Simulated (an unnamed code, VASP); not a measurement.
# Two plane-wave programs on Li2H

```
CELL_PARAMETERS angstrom
2.79793 0.00000 0.00000
-1.39897 2.42308 0.00000
0.00000 0.00000 5.21044
ATOMIC_POSITIONS crystal
Li 0.66667 0.33333 0.76037
Li 0.66667 0.33333 0.23963
H 0.00000 0.00000 0.00000
```

Change from the starting cell: relaxed end of: ordered vacancies on the anion sites of nickel arsenide (P-6m2, No. 187).

Alike in both runs: task single point; functional PBE; k mesh 6 × 6 × 4; occupations gaussian, width 0.1 eV; no spin polarisation.

|  | VASP | unnamed code |
| --- | --- | --- |
| version | VASP 6.6.1 | unnamed code |
| potentials or method | VASP PAW PBE potentials, release 64 (Li_sv, H) | scalar-relativistic, plane waves, PAW |
| plane-wave cutoff (eV) | 520 | 420 |
| valence electrons in the cell | 7 | 7 |

```csv
,VASP,unnamed code,unnamed code less VASP
gap on the k mesh at the Fermi level (eV),none,none,-
rms of the force components (eV/Å),0.005,0.005,-0.0004
```

Atom by atom the forces differ by 0.000 eV/Å (rms over components). A gap of «none» marks a metal or a gap that the smearing closes.

The k mesh is coarse, so the values compare programs but aren't converged. Noted on VASP's run: the cutoff is under 1.25 times that of the potentials, so the pressure is a little rough.

Run times:

- unnamed code: 0.6 s of wall time on 1 thread of an Arm Neoverse V2, started by `dft run input.yaml --threads 1 --pin off --max-ram 3072MiB --backend cpu --events-out ev --progress --plain --runs-dir out`.

Each time is that of a single run on a host shared with other jobs, which can slow it. A time includes anything else that the run computed. The unnamed code was a development build.
